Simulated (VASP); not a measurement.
# Si (I4_1/amd) in VASP: further runs

Runs on Si. Level: LDA. Tasks: single point.

Program: VASP 6.6.1. These are calculated values, not measurements. Logs are shortened: lines on timing, memory, paths and dates and some standing lists are left out, and cuts for length are marked.

## 1. The cell of the first run

Symmetry: I4_1/amd, No. 141, tetragonal system. The conventional cell has a = 4.646 Å, b = 4.646 Å, c = 2.545 Å, α = 90.00°, β = 90.00°, γ = 90.00°. Within 3.2 Å of Si (site symmetry -4m2) lie 10 Si at 2.41 to 3.01 Å.

## 2. Single point, LDA (strain -0.025 along x and y, -0.025 along z)

INCAR reads:

```
SYSTEM = Si
  PREC = Accurate
  ENCUT = 520
  EDIFF = 1E-6
  ISMEAR = 0
  SIGMA = 0.15
  LREAL = .False.
  LASPH = .True.
  NELM = 100
  ALGO = Normal
  ISIF = 2
  LWAVE = .False.
  LCHARG = .False.
  GGA = CA
  NBANDS = 11
```

KPOINTS reads:

```
regular mesh
0
Gamma
  26 26 26
  0 0 0
```

POSCAR reads:

```
Si
1.0
   -2.3228550650      2.3228550650      1.2726667549
    2.3228550650     -2.3228550650      1.2726667549
    2.3228550650      2.3228550650     -1.2726667549
Si
2
Direct
    0.2500000000      0.7500000000      0.5000000000
    0.5000000000      0.5000000000      0.0000000000
```

Potentials or basis: VASP PAW LDA potentials, release 64 (Si).

Started as:

```console
cat potpaw_LDA.64/Si/POTCAR > POTCAR
mpirun -np 1 vasp_std > vasp.out
```

OUTCAR:

```text
SYSTEM = Si
   PREC = Accurate
   ENCUT = 520
   EDIFF = 1E-6
   ISMEAR = 0
   LREAL = .False.
   LASPH = .True.
   NELM = 100
   ISIF = 2
   GGA = CA

 ion  position               nearest neighbor table
   1  0.250  0.750  0.500-   2 2.41   2 2.41   2 2.41   2 2.41   2 3.01   2 3.01   2 3.01   2 3.01

   2  0.500  0.500  0.000-   1 2.41   1 2.41   1 2.41   1 2.41   1 3.01   1 3.01   1 3.01   1 3.01

  LATTYP: Found a body centered tetragonal cell.
 ALAT       =     4.6457101300
 C/A-ratio  =     0.5478890070

  Lattice vectors:

 A1 = (  -2.3228550650,   2.3228550650,   1.2726667549)
 A2 = (   2.3228550650,  -2.3228550650,   1.2726667549)
 A3 = (   2.3228550650,   2.3228550650,  -1.2726667549)

Analysis of symmetry for initial positions (statically):
=====================================================================
 Subroutine PRICEL returns:
 Original cell was already a primitive cell.

 Routine SETGRP: Setting up the symmetry group for a
 body centered tetragonal supercell.

 Subroutine GETGRP returns: Found 16 space group operations
 (whereof  8 operations were pure point group operations)
 out of a pool of 16 trial point group operations.

The static configuration has the point symmetry D_2d.
 The point group associated with its full space group is D_4h.

Analysis of symmetry for dynamics (positions and initial velocities):
=====================================================================
 Subroutine PRICEL returns:
 Original cell was already a primitive cell.

 Routine SETGRP: Setting up the symmetry group for a
 body centered tetragonal supercell.

 Subroutine GETGRP returns: Found 16 space group operations
 (whereof  8 operations were pure point group operations)
 out of a pool of 16 trial point group operations.

The dynamic configuration has the point symmetry D_2d.
 The point group associated with its full space group is D_4h.

 Subroutine INISYM returns: Found 16 space group operations
 (whereof  8 operations are pure point group operations),
 and found     1 'primitive' translations

----------------------------------------------------------------------------------------

                                     Primitive cell

  volume of cell :      27.4675

  direct lattice vectors                    reciprocal lattice vectors
    -2.322855065  2.322855065  1.272666755     0.000000000  0.215252345  0.392875824
     2.322855065 -2.322855065  1.272666755     0.215252345  0.000000000  0.392875824
     2.322855065  2.322855065 -1.272666755     0.215252345  0.215252345  0.000000000

  length of vectors
     3.522923782  3.522923782  3.522923782     0.447978778  0.447978778  0.304412786

  position of ions in fractional coordinates (direct lattice)
     0.250000000  0.750000000  0.500000000
     0.500000000  0.500000000  0.000000000

  ion indices of the primitive-cell ions
   primitive index   ion index
                 1           1
                 2           2

----------------------------------------------------------------------------------------

 KPOINTS: regular mesh

Automatic generation of k-mesh.
 Grid dimensions read from file:
 generate k-points for:   26   26   26

 Generating k-lattice:

  Cartesian coordinates                     Fractional coordinates (reciprocal lattice)
     0.000000000  0.008278936  0.015110609     0.038461538  0.000000000  0.000000000
     0.008278936  0.000000000  0.015110609     0.000000000  0.038461538  0.000000000
     0.008278936  0.008278936  0.000000000     0.000000000  0.000000000  0.038461538

  Length of vectors
     0.017229953  0.017229953  0.011708184

  Shift w.r.t. Gamma in fractional coordinates (k-lattice)
     0.000000000  0.000000000  0.000000000

 Subroutine IBZKPT returns following result:
 ===========================================

 Found   1330 irreducible k-points:

 Following reciprocal coordinates:
            Coordinates               Weight
  0.000000  0.000000  0.000000      1.000000
  0.038462  0.000000 -0.000000      8.000000
  0.076923  0.000000 -0.000000      8.000000
  0.115385  0.000000 -0.000000      8.000000
  0.153846  0.000000 -0.000000      8.000000
  0.192308  0.000000 -0.000000      8.000000
[... 16 lines left out ...]
  0.346154  0.038462  0.000000     16.000000
  0.384615  0.038462  0.000000     16.000000
 [... further k-points ...]
   k-points           NKPTS =   1330   k-points in BZ     NKDIM =   1330   number of bands    NBANDS=     11
   number of dos      NEDOS =    301   number of ions     NIONS =      2
   total plane-waves  NPLWV =  21952
   dimension x,y,z NGX =    28 NGY =   28 NGZ =   28
   dimension x,y,z NGXF=    56 NGYF=   56 NGZF=   56
   ions per type =               2
   NGX,Y,Z   is equivalent  to a cutoff of  13.21, 13.21, 13.21 a.u.
   NGXF,Y,Z  is equivalent  to a cutoff of  26.43, 26.43, 26.43 a.u.
 SYSTEM =  Si
   PREC   = accura    normal or accurate (medium, high low for compatibility)
   ISTART =      0    job   : 0-new  1-cont  2-samecut
   ICHARG =      2    charge: 1-file 2-atom 10-const
   ISPIN  =      1    spin polarized calculation?
   LNONCOLLINEAR =      F non collinear calculations
   LSORBIT =      F    spin-orbit coupling
   LASPH  =      T    aspherical Exc in radial PAW
   ENCUT  =  520.0 eV  38.22 Ry    6.18 a.u.   6.55  6.55  6.55*2*pi/ulx,y,z
   NELM   =    100;   NELMIN=  2; NELMDL= -5     # of ELM steps
   EDIFF  = 0.1E-05   stopping-criterion for ELM
   LREAL  =      F    real-space projection
   EDIFFG = 0.1E-04   stopping-criterion for IOM
   NSW    =      0    number of steps for IOM
   IBRION =     -1    ionic relax: 0-MD 1-quasi-New 2-CG
   NFREE  =      0    steps in history (QN), initial steepest desc. (CG)
   ISIF   =      2    stress and relaxation
   ISYM   =      2    0-nonsym 1-usesym 2-fastsym
   POTIM  = 0.5000    time-step for ionic-motion
   TEBEG  =    0.0;   TEEND  =   0.0 temperature during run
   PSTRESS=    0.0 pullay stress
   NELECT =       8.0000    total number of electrons
   NUPDOWN=      -1.0000    fix difference up-down
   EMIN   =  10.00;   EMAX   =-10.00  energy-range for DOS
   EFERMI =   0.00;   METHOD = LEGACY
   ISMEAR =     0;   SIGMA  =   0.15  broadening in eV -4-tet -1-fermi 0-gaus
   EFERMI_NEDOS =   21; number of points for ismear=-14 and -15
   IALGO  =     38    algorithm
   IMIX   =      4    mixing-type and parameters
     AMIX     =   0.40;   BMIX     =  1.00
     AMIX_MAG =   1.60;   BMIX_MAG =  1.00
  volume/ion in A,a.u.               =      13.73        92.68
  Fermi-wavevector in a.u.,A,eV,Ry     =   1.085172  2.050677 16.022193  1.177598
  Thomas-Fermi vector in A             =   2.221279
   LORBIT       =      0    0 simple, 1 ext, 2 COOP (PROOUT), +10 PAW based schemes
   GGA     = CA    functional components
   LHFCALC =     F    Hartree Fock is set to
   AEXX    =    0.0000 exact exchange contribution
   IVDW    =     0    specifies the selected vdW correction
   LEPSILON=     F    determine dielectric tensor
   LRPA    =     F    only Hartree local field effects (RPA)
 non-spin polarized calculation
 Gauss-broadening in eV      SIGMA  =   0.15
  energy-cutoff  :      520.00
  volume of cell :       27.47
 maximum number of plane-waves:       764
   NGX = 13   NGY = 13   NGZ = 13

 number of electron       8.0000001 magnetization

 Free energy of the ion-electron system (eV)
  ---------------------------------------------------
  ext. energy  EPLUGINS =         0.00000000
  ---------------------------------------------------
  free energy    TOTEN  =       -11.43909412 eV

  energy without entropy =      -11.43142112  energy(sigma->0) =      -11.43525762

 E-fermi :  10.4865     XC(G=0): -11.4084

 val. band max:       10.4757717369   @ k =   0.3462   0.0385   0.0385
 cond. band min:      10.4881634451   @ k =   0.3462   0.0385   0.0000
 fundamental gap:      0.0123917082
 Fermi energy:        10.4864629821

 k-point     1 :       0.0000    0.0000    0.0000
  band No.  band energies     occupation
      1      -4.1354      2.00000
      2       7.7546      2.00000
      3       7.7546      2.00000
      4       8.6680      2.00000
      5      11.6319      0.00000
      6      18.3932      0.00000
      7      20.1019      0.00000
      8      20.1019      0.00000
      9      20.8322      0.00000
     10      20.8805      0.00000
     11      21.9577      0.00000

 k-point     2 :       0.0385    0.0000   -0.0000
  band No.  band energies     occupation
      1      -4.0927      2.00000
      2       7.5904      2.00000
      3       7.7296      2.00000
      4       8.9039      2.00000
      5      11.7358      0.00000
      6      18.1483      0.00000
      7      19.6653      0.00000
      8      20.0570      0.00000
      9      20.1486      0.00000
     10      21.5600      0.00000
     11      21.9588      0.00000

 k-point     3 :       0.0769    0.0000   -0.0000
  band No.  band energies     occupation
      1      -3.9643      2.00000
      2       7.3089      2.00000
      3       7.6663      2.00000
      4       9.3980      2.00000
      5      12.0351      0.00000
      6      17.5403      0.00000
      7      18.4473      0.00000
      8      19.8591      0.00000
      9      19.8921      0.00000
     10      20.8764      0.00000
     11      22.8190      0.00000
[... 267 lines left out ...]
 k-point    23 :       0.3462    0.0385    0.0000
  band No.  band energies     occupation
      1      -0.0842      2.00000
      2       6.6786      2.00000
      3       7.5193      2.00000
      4       8.5064      2.00000
      5      10.4882      0.98721
      6      12.4957      0.00000
      7      15.4924      0.00000
      8      16.2096      0.00000
      9      17.3355      0.00000
     10      18.8209      0.00000
     11      23.9830      0.00000

 k-point    24 :       0.3846    0.0385    0.0000
  band No.  band energies     occupation
      1       0.7674      2.00000
      2       5.5109      2.00000
      3       7.7451      2.00000
      4       8.6175      2.00000
      5       9.8808      2.00000
      6      11.8988      0.00000
      7      15.3197      0.00000
      8      16.4868      0.00000
      9      17.9490      0.00000
     10      20.0389      0.00000
     11      24.3676      0.00000

 [... further k-points ...]

------------------------ aborting loop because EDIFF is reached ----------------------------------------

  FORCE on cell =-STRESS in cart. coord.  units (eV):
  Direction    XX          YY          ZZ          XY          YZ          ZX
  --------------------------------------------------------------------------------------
  -------------------------------------------------------------------------------------
  Total        1.8546643      1.8546643      1.7572380      0.0000000      0.0000000      0.0000000
  in kB      108.1824935    108.1824935    102.4996165      0.0000000      0.0000000      0.0000000
  external PRESSURE =     106.2882012 kB  Pullay stress =       0.0000000 kB

 VOLUME and BASIS-vectors are now :
 -----------------------------------------------------------------------------
  energy-cutoff  :      520.00
  volume of cell :       27.47
      direct lattice vectors                 reciprocal lattice vectors
    -2.322855065  2.322855065  1.272666755     0.000000000  0.215252345  0.392875824
     2.322855065 -2.322855065  1.272666755     0.215252345  0.000000000  0.392875824
     2.322855065  2.322855065 -1.272666755     0.215252345  0.215252345  0.000000000

 POSITION                                       TOTAL-FORCE (eV/Angst)
 -----------------------------------------------------------------------------------
      2.32286      0.00000      0.63633        -0.000000      0.000000      0.000000
      0.00000      0.00000      1.27267         0.000000     -0.000000     -0.000000
 -----------------------------------------------------------------------------------
    total drift:                                0.000000      0.000000      0.000000

  FREE ENERGIE OF THE ION-ELECTRON SYSTEM (eV)
  ---------------------------------------------------
  free  energy   TOTEN  =       -11.4390941188 eV

  energy  without entropy=      -11.4314211161  energy(sigma->0) =      -11.43525762
```

Run time: 2 min. Hardware: 1 thread of Intel Xeon 6975P-C (Granite Rapids), shared host; peak memory 0.4 GiB.

What came out:

```yaml
Free_energy: -11.4391 eV
Pressure: 10.6 GPa
Band_gap_on_the_k_mesh: zero (bands 4 and 5 overlap by 7.22 eV)
```

Levels at points of the mesh, in eV from the Fermi level:
```
           k point  band 1  band 2  band 3  band 4  band 5  band 6  band 7  band 8
(0.00, 0.00, 0.00)  -14.62   -2.73   -2.73   -1.82    1.15    7.91    9.62    9.62
(0.50, 0.00, 0.00)   -7.80   -7.27   -2.30   -1.83   -1.31    0.82    4.91    5.71
(0.50, 0.50, 0.00)  -11.33  -11.33    0.24    0.24    2.64    2.64    9.22    9.22
(0.50, 0.50, 0.50)   -8.66   -8.66   -7.43   -7.43    6.30    6.30   14.10   14.10
```

Caveat: the cell differs from its parent crystal (strain -0.025 along x and y, -0.025 along z); the cell stands under pressure.

## 3. Single point, LDA (strain -0.050 along x and y, +0.050 along z)

INCAR reads:

```
  PREC = Accurate
  ENCUT = 520
  EDIFF = 1E-6
  ISMEAR = 0
  SIGMA = 0.15
  LREAL = False
  LASPH = True
  NELM = 60
  ALGO = Normal
  ISIF = 2
  LWAVE = False
  LCHARG = True
  LELF = True
  LVHAR = True
  NBANDS = 11
```

KPOINTS reads:

```
regular mesh
0
Gamma
  26 26 26
```

POSCAR reads:

```
Si
1.0
   -2.2632946787      2.2632946787      1.3705641976
    2.2632946787     -2.2632946787      1.3705641976
    2.2632946787      2.2632946787     -1.3705641976
Si
2
Direct
    0.2500000000      0.7500000000      0.5000000000
    0.5000000000      0.5000000000      0.0000000000
```

Potentials or basis: VASP PAW LDA potentials, release 64 (Si).

Started as:

```console
cat potpaw_LDA.64/Si/POTCAR > POTCAR
mpirun -np 1 vasp_std > vasp.out
```

OUTCAR:

```text
PREC = Accurate
   ENCUT = 520
   EDIFF = 1E-6
   ISMEAR = 0
   LREAL = False
   LASPH = True
   NELM = 60
   ISIF = 2

 ion  position               nearest neighbor table
   1  0.250  0.750  0.500-   2 2.36   2 2.36   2 2.36   2 2.36   2 3.06   2 3.06   2 3.06   2 3.06

   2  0.500  0.500  0.000-   1 2.36   1 2.36   1 2.36   1 2.36   1 3.06   1 3.06   1 3.06   1 3.06

  LATTYP: Found a body centered tetragonal cell.
 ALAT       =     4.5265893574
 C/A-ratio  =     0.6055615340

  Lattice vectors:

[... 527 lines left out ...]

  FORCE on cell =-STRESS in cart. coord.  units (eV):
  Direction    XX          YY          ZZ          XY          YZ          ZX
  --------------------------------------------------------------------------------------
  -------------------------------------------------------------------------------------
  Total        2.4672172      2.4672172      0.2728268      0.0000000     -0.0000000      0.0000000
  in kB      140.7590711    140.7590711     15.5652459      0.0000000     -0.0000000      0.0000000
  external PRESSURE =      99.0277960 kB  Pullay stress =       0.0000000 kB

 VOLUME and BASIS-vectors are now :
 -----------------------------------------------------------------------------
  energy-cutoff  :      520.00
  volume of cell :       28.08
      direct lattice vectors                 reciprocal lattice vectors
    -2.263294679  2.263294679  1.370564198     0.000000000  0.220916880  0.364813265
     2.263294679 -2.263294679  1.370564198     0.220916880  0.000000000  0.364813265
     2.263294679  2.263294679 -1.370564198     0.220916880  0.220916880  0.000000000

 POSITION                                       TOTAL-FORCE (eV/Angst)
 -----------------------------------------------------------------------------------
      2.26329     -0.00000      0.68528        -0.000000     -0.000000     -0.000000
      0.00000      0.00000      1.37056         0.000000      0.000000      0.000000
 -----------------------------------------------------------------------------------
    total drift:                                0.000000      0.000000      0.000000

  FREE ENERGIE OF THE ION-ELECTRON SYSTEM (eV)
  ---------------------------------------------------
  free  energy   TOTEN  =       -11.3954278618 eV

  energy  without entropy=      -11.3887147154  energy(sigma->0) =      -11.39207129
```

OSZICAR:

```text
N       E                     dE             d eps       ncg     rms          rms(c)
DAV:   1     0.462586977810E+01    0.46259E+01   -0.34399E+03 29276   0.612E+02
DAV:   2    -0.110394075287E+02   -0.15665E+02   -0.15097E+02 37477   0.854E+01
DAV:   3    -0.114634751240E+02   -0.42407E+00   -0.42116E+00 38308   0.117E+01
DAV:   4    -0.114651767313E+02   -0.17016E-02   -0.17014E-02 35524   0.923E-01
DAV:   5    -0.114651842823E+02   -0.75510E-05   -0.75500E-05 37720   0.561E-02    0.505E+00
DAV:   6    -0.114188931223E+02    0.46291E-01   -0.16590E-02 34815   0.571E-01    0.294E+00
DAV:   7    -0.113955576715E+02    0.23335E-01   -0.31255E-02 35365   0.825E-01    0.160E-01
DAV:   8    -0.113954455917E+02    0.11208E-03   -0.27293E-03 33525   0.304E-01    0.573E-02
DAV:   9    -0.113954277789E+02    0.17813E-04   -0.44368E-05 36707   0.385E-02    0.519E-02
DAV:  10    -0.113954278618E+02   -0.82968E-07   -0.27522E-06 34381   0.115E-02
   1 F= -.11395428E+02 E0= -.11392071E+02  d E =-.671315E-02
```

It took 2.2 min on 1 thread of Intel Xeon 6975P-C (Granite Rapids), shared host; peak memory 0.4 GiB.

Results:

```
Free energy            : -11.3954 eV
Pressure               : 9.9 GPa
Band gap on the k mesh : zero (bands 4 and 5 overlap by 7.91 eV)
```

Caveat: the cell differs from its parent crystal (strain -0.050 along x and y, +0.050 along z); the stress differs along the axes, from 2 to 14 GPa.

(Continued in part 2 of 2.)
